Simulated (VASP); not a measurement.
Write the native input for VASP 6.6.1 that does the following.

| Quantity | Value |
| --- | --- |
| Task | single point |
| Functional | r2SCAN |
| Potentials or basis | VASP PAW PBE potentials, release 64 (Si, C) |
| Cutoff | 660 eV |
| k mesh | 8 × 8 × 8 |
| Occupations | gaussian, width 0.02 eV |
| Spin | no spin polarisation |
| Dipole correction | no |
| Further INCAR settings | ALGO = Normal; EDIFF = 1e-06; NBANDS = 11 |

The system is SiC.

```
Si C
1.0
     0.00000    2.17818    2.17818
     2.17818    0.00000    2.17818
     2.17818    2.17818    0.00000
Si C
1 1
Direct
  0.75000 0.75000 0.75000
  0.00000 0.00000 0.00000
```

The input as run:

POSCAR

```
SiC
1.0
    0.0000000000      2.1781794449      2.1781794449
    2.1781794449      0.0000000000      2.1781794449
    2.1781794449      2.1781794449      0.0000000000
Si C
1 1
Direct
    0.7500000000      0.7500000000      0.7500000000
    0.0000000000      0.0000000000      0.0000000000
```

INCAR.step1

```
PREC = Accurate ; ENCUT = 660
ISMEAR = 0 ; SIGMA = 0.02
LREAL = F ; LASPH = T
NELM = 120 ; NBANDS = 11
GGA = PE ; ALGO = Normal
EDIFF = 1E-5 ; LWAVE = T
LCHARG = F ; GGA_COMPAT = F
```

INCAR.step2

```
PREC = Accurate ; ENCUT = 660
EDIFF = 1E-6 ; ISMEAR = 0
SIGMA = 0.02 ; LREAL = F
LASPH = T ; NELM = 120
ALGO = Normal ; ISIF = 2
LWAVE = F ; LCHARG = T
METAGGA = R2SCAN ; LMIXTAU = T
LELF = T ; LVHAR = T
NBANDS = 11 ; ISTART = 1
GGA_COMPAT = F
```

KPOINTS

```
Automatic mesh
0
Gamma
  8 8 8
```

Potentials or basis: VASP PAW PBE potentials, release 64 (Si, C).

Command:

```console
$ cat potpaw_PBE.64/Si/POTCAR potpaw_PBE.64/C/POTCAR > POTCAR
$ cp INCAR.step1 INCAR
$ mpirun -np 1 vasp_std > vasp.out
$ cp INCAR.step2 INCAR
$ mpirun -np 1 vasp_std > vasp.out
```

Results of the run:

* Pressure: -0.4 GPa
* Band gap on the k mesh: 1.73 eV (least direct gap 5.06 eV)

Caveat: the PAW data sets were made with another functional, which shifts forces and pressure a little.

Run time: 35 s on 1 thread of Intel Xeon 8481C, with other jobs on the host, peak memory 0.16 GiB.
